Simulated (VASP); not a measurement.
Here is a VASP 6.6.1 calculation.

Contents of INCAR:

```
SYSTEM = GaSb
  PREC = Accurate
  ENCUT = 500
  EDIFF = 1E-6
  ISMEAR = 0
  SIGMA = 0.01
  LREAL = .False.
  LASPH = .True.
  NELM = 120
  ALGO = Normal
  ISIF = 2
  LWAVE = .False.
  LCHARG = .False.
  GGA = CA
  NBANDS = 16
  GGA_COMPAT = .False.
```

The input KPOINTS:

```
Automatic mesh
0
Gamma
  4 4 4
  0 0 0
```

File POSCAR:

```
GaSb
1.0
    0.0000000000      3.0590000000      3.0590000000
    3.0590000000      0.0000000000      3.0590000000
    3.0590000000      3.0590000000      0.0000000000
Ga Sb
1 1
Direct
    0.0000000000      0.0000000000      0.0150000000
    0.2500000000      0.2500000000      0.2500000000
```

Potentials or basis: VASP PAW LDA potentials, release 64 (Ga_d, Sb).

Command:

```bash
$ cat potpaw_LDA.64/Ga_d/POTCAR potpaw_LDA.64/Sb/POTCAR > POTCAR
$ mpirun -np 1 vasp_std > vasp.out
```

(1) Estimate the largest force.

(2) What does it give for the band gap on the k mesh?

(3) Predict the pressure.

Results:

(1) 0.442 eV/Å.

(2) 0.15 eV, indirect (least direct gap 0.17 eV).

(3) -0.8 GPa.

Caveat: the k points lie up to 0.44 Å⁻¹ apart; spin-orbit coupling is left out, which moves the levels of the heavy elements.

Timing: the LDA single point behind this (2 atoms in its input) took 7.8 s of wall time on one MPI rank of Intel Xeon Platinum 8559C (Emerald Rapids). The host was shared with other jobs, which can slow a run.
